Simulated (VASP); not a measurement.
# S in VASP: a series of runs, part 2 of 3

VASP 6.6.1.

## 3. Single point, PBE+D3(BJ)

Input file INCAR:

```
SYSTEM = S
PREC     = Accurate       ! precision mode
ENCUT    = 520            ! plane-wave cutoff, eV
EDIFF    = 1E-6           ! SCF threshold, eV
ISMEAR   = 0              ! smearing method
SIGMA    = 0.1            ! smearing width, eV
LREAL    = .FALSE.        ! projectors in reciprocal space
LASPH    = .TRUE.         ! aspherical terms in the spheres
NELM     = 100            ! most SCF steps
ALGO     = Normal         ! electronic algorithm
ISIF     = 2              ! what is computed and relaxed
LWAVE    = .FALSE.        ! write WAVECAR
LCHARG   = .FALSE.        ! write CHGCAR
LDIPOL   = .TRUE.       
IDIPOL   = 3            
DIPOL    = 0.5 0.5 0.500
GGA      = PE             ! functional
IVDW     = 12             ! dispersion correction
NBANDS   = 20             ! bands
```

Input file KPOINTS:

```
Automatic mesh
0
G
  6 6 1
  0 0 0
```

Input file POSCAR:

```
S
1.0
    3.3172050000      0.0000000000      0.0000000000
   -1.6586020600      2.8727841200      0.0000000000
    0.0000000000      0.0000000000     20.0000000000
S
4
Direct
    0.6666666700      0.3333333300      0.4257500000
    0.3333333300      0.6666666700      0.3695819300
    0.0000000000      0.0000000000      0.5742500000
    0.3333333300      0.6666666700      0.6304180700
```

Potentials or basis: VASP PAW PBE potentials, release 64 (S).

Started as:

```console
$ cat potpaw_PBE.64/S/POTCAR > POTCAR
$ mpirun -np 1 vasp_std > vasp.out
```

OUTCAR:

```text
SYSTEM = S
   PREC = Accurate
   ENCUT = 520
   EDIFF = 1E-6
   ISMEAR = 0
   LREAL = .FALSE.
   LASPH = .TRUE.
   NELM = 100
   ISIF = 2
   GGA = PE
   IVDW = 12
 IVDW          = 12

 ion  position               nearest neighbor table
   1  0.667  0.333  0.426-   2 2.22   2 2.22   2 2.22
   2  0.333  0.667  0.370-   1 2.22   1 2.22   1 2.22
   3  0.000  0.000  0.574-   4 2.22   4 2.22   4 2.22
   4  0.333  0.667  0.630-   3 2.22   3 2.22   3 2.22

  LATTYP: Found a hexagonal cell.
 ALAT       =     3.3172050000
 C/A-ratio  =     6.0291721494

  Lattice vectors:

 A1 = (   3.3172050000,   0.0000000000,   0.0000000000)
 A2 = (  -1.6586020600,   2.8727841200,   0.0000000000)
 A3 = (   0.0000000000,   0.0000000000,  20.0000000000)

Analysis of symmetry for initial positions (statically):
=====================================================================
 Subroutine PRICEL returns:
 Original cell was already a primitive cell.

 Routine SETGRP: Setting up the symmetry group for a
 hexagonal supercell.

 Subroutine GETGRP returns: Found 12 space group operations
 (whereof  6 operations were pure point group operations)
 out of a pool of 24 trial point group operations.

The static configuration has the point symmetry C_3v.
 The point group associated with its full space group is D_3d.

Analysis of symmetry for dynamics (positions and initial velocities):
=====================================================================
 Subroutine PRICEL returns:
 Original cell was already a primitive cell.

 Routine SETGRP: Setting up the symmetry group for a
 hexagonal supercell.

 Subroutine GETGRP returns: Found 12 space group operations
 (whereof  6 operations were pure point group operations)
 out of a pool of 24 trial point group operations.

The dynamic configuration has the point symmetry C_3v.
 The point group associated with its full space group is D_3d.

 Subroutine INISYM returns: Found 12 space group operations
 (whereof  6 operations are pure point group operations),
 and found     1 'primitive' translations

----------------------------------------------------------------------------------------

                                     Primitive cell

  volume of cell :     190.5923

  direct lattice vectors                    reciprocal lattice vectors
     3.317205000  0.000000000  0.000000000     0.301458607  0.174047143  0.000000000
    -1.658602060  2.872784120  0.000000000     0.000000000  0.348094378  0.000000000
     0.000000000  0.000000000 20.000000000     0.000000000  0.000000000  0.050000000

  length of vectors
     3.317205000  3.317205058 20.000000000     0.348094384  0.348094378  0.050000000

  position of ions in fractional coordinates (direct lattice)
     0.666666670  0.333333330  0.425750000
     0.333333330  0.666666670  0.369581930
     0.000000000  0.000000000  0.574250000
     0.333333330  0.666666670  0.630418070

  ion indices of the primitive-cell ions
   primitive index   ion index
                 1           1
                 2           2
                 3           3
                 4           4

----------------------------------------------------------------------------------------

[... 29 lines left out ...]
  0.500000  0.000000  0.000000      3.000000
  0.166667  0.166667  0.000000      6.000000
  0.333333  0.166667  0.000000     12.000000
  0.333333  0.333333  0.000000      2.000000
   k-points           NKPTS =      7   k-points in BZ     NKDIM =      7   number of bands    NBANDS=     20
   number of dos      NEDOS =    301   number of ions     NIONS =      4
   total plane-waves  NPLWV = 117600
   dimension x,y,z NGX =    28 NGY =   28 NGZ =  150
   dimension x,y,z NGXF=    56 NGYF=   56 NGZF=  300
   ions per type =               4
   NGX,Y,Z   is equivalent  to a cutoff of  14.03, 14.03, 12.47 a.u.
   NGXF,Y,Z  is equivalent  to a cutoff of  28.07, 28.07, 24.94 a.u.
 SYSTEM =  S
   PREC   = accura    normal or accurate (medium, high low for compatibility)
   ISTART =      0    job   : 0-new  1-cont  2-samecut
   ICHARG =      2    charge: 1-file 2-atom 10-const
   ISPIN  =      1    spin polarized calculation?
   LNONCOLLINEAR =      F non collinear calculations
   LSORBIT =      F    spin-orbit coupling
   LASPH  =      T    aspherical Exc in radial PAW
   ENCUT  =  520.0 eV  38.22 Ry    6.18 a.u.   6.17  6.17 37.19*2*pi/ulx,y,z
   NELM   =    100;   NELMIN=  2; NELMDL= -5     # of ELM steps
   EDIFF  = 0.1E-05   stopping-criterion for ELM
   LREAL  =      F    real-space projection
   EDIFFG = 0.1E-04   stopping-criterion for IOM
   NSW    =      0    number of steps for IOM
   IBRION =     -1    ionic relax: 0-MD 1-quasi-New 2-CG
   NFREE  =      0    steps in history (QN), initial steepest desc. (CG)
   ISIF   =      2    stress and relaxation
   ISYM   =      2    0-nonsym 1-usesym 2-fastsym
   POTIM  = 0.5000    time-step for ionic-motion
   TEBEG  =    0.0;   TEEND  =   0.0 temperature during run
   PSTRESS=    0.0 pullay stress
   NELECT =      24.0000    total number of electrons
   NUPDOWN=      -1.0000    fix difference up-down
   EMIN   =  10.00;   EMAX   =-10.00  energy-range for DOS
   EFERMI =   0.00;   METHOD = LEGACY
   ISMEAR =     0;   SIGMA  =   0.10  broadening in eV -4-tet -1-fermi 0-gaus
   EFERMI_NEDOS =   21; number of points for ismear=-14 and -15
   IALGO  =     38    algorithm
   IMIX   =      4    mixing-type and parameters
     AMIX     =   0.40;   BMIX     =  1.00
     AMIX_MAG =   1.60;   BMIX_MAG =  1.00
  volume/ion in A,a.u.               =      47.65       321.55
  Fermi-wavevector in a.u.,A,eV,Ry     =   0.820560  1.550633  9.161049  0.673318
  Thomas-Fermi vector in A             =   1.931563
   LORBIT       =      0    0 simple, 1 ext, 2 COOP (PROOUT), +10 PAW based schemes
   GGA     = PE    functional components
   LHFCALC =     F    Hartree Fock is set to
   AEXX    =    0.0000 exact exchange contribution
   IVDW    =    12    specifies the selected vdW correction
   LEPSILON=     F    determine dielectric tensor
   LRPA    =     F    only Hartree local field effects (RPA)
 non-spin polarized calculation
 Gauss-broadening in eV      SIGMA  =   0.10
  energy-cutoff  :      520.00
  volume of cell :      190.59
 maximum number of plane-waves:      5175
 NGX is ok and might be reduce to    28

 dipolmoment           0.000000      0.000000     -0.000000 electrons x Angstroem

 number of electron      24.0000000 magnetization

 dipolmoment           0.000000      0.000000      0.000000 electrons x Angstroem

 Free energy of the ion-electron system (eV)
  ---------------------------------------------------
  ext. energy  EPLUGINS =         0.00000000
  ---------------------------------------------------
  free energy    TOTEN  =       -11.73309169 eV

  energy without entropy =      -11.69574147  energy(sigma->0) =      -11.71441658

 E-fermi :   0.1354     XC(G=0):  -4.5067

 val. band max:       -0.0176840371   @ k =   0.1667   0.1667   0.0000
 cond. band min:       0.1416552478   @ k =   0.1667   0.1667   0.0000
 fundamental gap:      0.1593392849
 Fermi energy:         0.1353682695

 k-point     1 :       0.0000    0.0000    0.0000
  band No.  band energies     occupation
      1     -18.5735      2.00000
      2     -18.4649      2.00000
      3     -11.1960      2.00000
      4     -10.5340      2.00000
      5      -4.7167      2.00000
      6      -4.7167      2.00000
[... 150 lines left out ...]
     19       6.0727      0.00000
     20       6.8519      0.00000

------------------------ aborting loop because EDIFF is reached ----------------------------------------

 vacuum level on the upper side and lower side of the slab       (xc-potential included)        -0.008        -0.008

 Edisp (eV)   -0.96481

 E8    (eV) :    -0.3625

  FORCE on cell =-STRESS in cart. coord.  units (eV):
  Direction    XX          YY          ZZ          XY          YZ          ZX
  --------------------------------------------------------------------------------------
  -------------------------------------------------------------------------------------
  Total       4.28008     4.28008     1.92586     0.00000    -0.00000     0.00000
  in kB      35.97964    35.97964    16.18936     0.00001    -0.00000     0.00000
  external pressure =       29.38 kB  Pullay stress =        0.00 kB

 VOLUME and BASIS-vectors are now :
 -----------------------------------------------------------------------------
  energy-cutoff  :      520.00
  volume of cell :      190.59
      direct lattice vectors                 reciprocal lattice vectors
     3.317205000  0.000000000  0.000000000     0.301458607  0.174047143  0.000000000
    -1.658602060  2.872784120  0.000000000     0.000000000  0.348094378  0.000000000
     0.000000000  0.000000000 20.000000000     0.000000000  0.000000000  0.050000000

 POSITION                                       TOTAL-FORCE (eV/Angst)
 -----------------------------------------------------------------------------------
      1.65860      0.95759      8.51500         0.000000     -0.000000      1.134836
      0.00000      1.91519      7.39164         0.000000      0.000000     -1.022293
      0.00000      0.00000     11.48500        -0.000000      0.000000     -1.134836
      0.00000      1.91519     12.60836         0.000000     -0.000000      1.022293
 -----------------------------------------------------------------------------------
    total drift:                                0.000009     -0.000005     -0.000002

  FREE ENERGIE OF THE ION-ELECTRON SYSTEM (eV)
  ---------------------------------------------------
  free  energy   TOTEN  =       -12.6979038934 eV

  energy  without entropy=      -12.6605536741  energy(sigma->0) =      -12.67922878

 vacuum level on the upper side and lower side of the slab         4.345         4.345
```

It took 37 s on 1 thread of Intel Xeon Platinum 8259CL at 2.50GHz (Skylake/Cascade Lake), shared host; peak memory 0.32 GiB.

Results:

```
Free energy                : -12.6979 eV
Largest force              : 1.135 eV/Å
Band gap on the k mesh     : zero (bands 12 and 13 overlap by 0.43 eV)
Dispersion energy per atom : -0.241 eV
```

Forces in eV/Å, atoms in the order of the input:
```
S    0.000  0.000  1.135
S    0.000  0.000 -1.022
S    0.000  0.000 -1.135
S    0.000  0.000  1.022
```

Caveat: the k points lie up to 0.36 Å⁻¹ apart.

## 4. Single point, PBE+D3(BJ)

This run uses another cell than the first one.

Input file INCAR:

```
SYSTEM = S
PREC = Accurate ; ENCUT = 520
EDIFF = 1E-6 ; ISMEAR = 0
SIGMA = 0.1 ; LREAL = .FALSE.
LASPH = .TRUE. ; NELM = 100
ALGO = Normal ; ISIF = 2
LWAVE = .FALSE. ; LCHARG = .TRUE.
LDIPOL = .TRUE. ; IDIPOL = 3
DIPOL = 0.5 0.5 0.292 ; GGA = PE
IVDW = 12 ; LELF = .TRUE.
LVHAR = .TRUE. ; LVACPOTAV = .TRUE.
NBANDS = 20
```

KPOINTS is that of step 3.

Input file POSCAR:

```
S
1.0
    3.3413740227     -0.0000002559      0.0000000000
   -1.6706867898      2.8937149152      0.0000000000
    0.0000000000      0.0000000000     34.2334456000
S
4
Direct
    0.6666666667      0.3333333333      0.2710004352
    0.3333333333      0.6666666667      0.2266365513
    0.0000000000      0.0000000000      0.3132235495
    0.3333333333      0.6666666667      0.3575874335
```

Started as:

```console
$ cat potpaw_PBE.64/S/POTCAR > POTCAR
$ mpirun -np 1 vasp_std > vasp.out
```

Wall time 1.8 min (1 thread of Intel Xeon Platinum 8259CL at 2.50GHz (Skylake/Cascade Lake), shared host); peak memory 0.46 GiB.

It converged, with:

* Free energy: -14.3936 eV
* Largest force: 0.013 eV/Å
* Band gap on the k mesh: zero (bands 12 and 13 overlap by 0.63 eV)
* Dispersion energy per atom: -0.282 eV

Forces in eV/Å, atoms in the order of the input:
```
S    0.000  0.000 -0.013
S    0.000  0.000  0.008
S    0.000  0.000  0.013
S    0.000  0.000 -0.008
```

Levels at points of the mesh, in eV from the Fermi level:
| k point | band 10 | band 11 | band 12 | band 13 | band 14 | band 15 |
| --- | --- | --- | --- | --- | --- | --- |
| (0.00, 0.00, 0.00) | -2.02 | -0.31 | -0.31 | -0.20 | 1.40 | 1.42 |
| (0.50, 0.00, 0.00) | -3.12 | -1.01 | -0.65 | -0.34 | 2.48 | 2.54 |

Caveat: the k points lie up to 0.36 Å⁻¹ apart, too coarse for converged energies and pressures of a metal.

## 5. Single point, PBE+D3(BJ)

This run uses another cell than the first one.

Input file INCAR:

```
SYSTEM = S
ALGO     = Normal         ! electronic algorithm
DIPOL    = 0.5 0.5 0.292
EDIFF    = 1E-7           ! SCF threshold, eV
ENCUT    = 520            ! plane-wave cutoff, eV
GGA      = PE             ! functional
IDIPOL   = 3            
ISIF     = 2              ! what is computed and relaxed
ISMEAR   = 0              ! smearing method
IVDW     = 12             ! dispersion correction
LASPH    = .TRUE.         ! aspherical terms in the spheres
LCHARG   = .TRUE.         ! write CHGCAR
LDIPOL   = .TRUE.       
LELF     = .TRUE.         ! ELF
LREAL    = .FALSE.        ! projectors in reciprocal space
LVACPOTAV= .TRUE.       
LVHAR    = .TRUE.       
LWAVE    = .FALSE.        ! write WAVECAR
NBANDS   = 20             ! bands
NELM     = 80             ! most SCF steps
PREC     = Accurate       ! precision mode
SIGMA    = 0.1            ! smearing width, eV
```

Input file KPOINTS:

```
k-points
0
G
  18 18 1
  0 0 0
```

Input file POSCAR:

```
S
1.0
    3.2930259637     -0.0000002522      0.0000000000
   -1.6465127635      2.8518442660      0.0000000000
    0.0000000000      0.0000000000     34.2334456000
S
4
Direct
    0.6666666667      0.3333333333      0.2704035427
    0.3333333333      0.6666666667      0.2248686278
    0.0000000000      0.0000000000      0.3138204421
    0.3333333333      0.6666666667      0.3593553569
```

Started as:

```console
$ cat potpaw_PBE.64/S/POTCAR > POTCAR
$ mpirun -np 1 vasp_std > vasp.out
```

It took 5.1 min on 1 thread of Intel Xeon Platinum 8259CL at 2.50GHz (Skylake/Cascade Lake), shared host; peak memory 0.47 GiB.

Results (log left out):

| Item | Value |
| --- | --- |
| Free energy | -14.3510 eV |
| Largest force | 0.013 eV/Å |
| Band gap on the k mesh | zero (bands 12 and 13 overlap by 0.70 eV) |
| Dispersion energy per atom | -0.287 eV |
| Work function of the upper face | 5.45 eV |
| Work function of the lower face | 5.45 eV |

Forces in eV/Å, atoms in the order of the input:
```
S    0.000  0.000  0.001
S    0.000  0.000  0.013
S    0.000  0.000 -0.001
S    0.000  0.000 -0.013
```

Levels at points of the mesh, in eV from the Fermi level:
| k point | band 10 | band 11 | band 12 | band 13 | band 14 | band 15 |
| --- | --- | --- | --- | --- | --- | --- |
| (0.00, 0.00, 0.00) | -1.90 | -0.09 | -0.09 | 0.08 | 1.50 | 1.50 |
| (0.50, 0.00, 0.00) | -2.96 | -1.22 | -0.62 | -0.27 | 2.50 | 2.51 |

(Part 2 of 3 ends here.)

The gap in the log of VASP goes by the Fermi energy; the results here count the filled bands.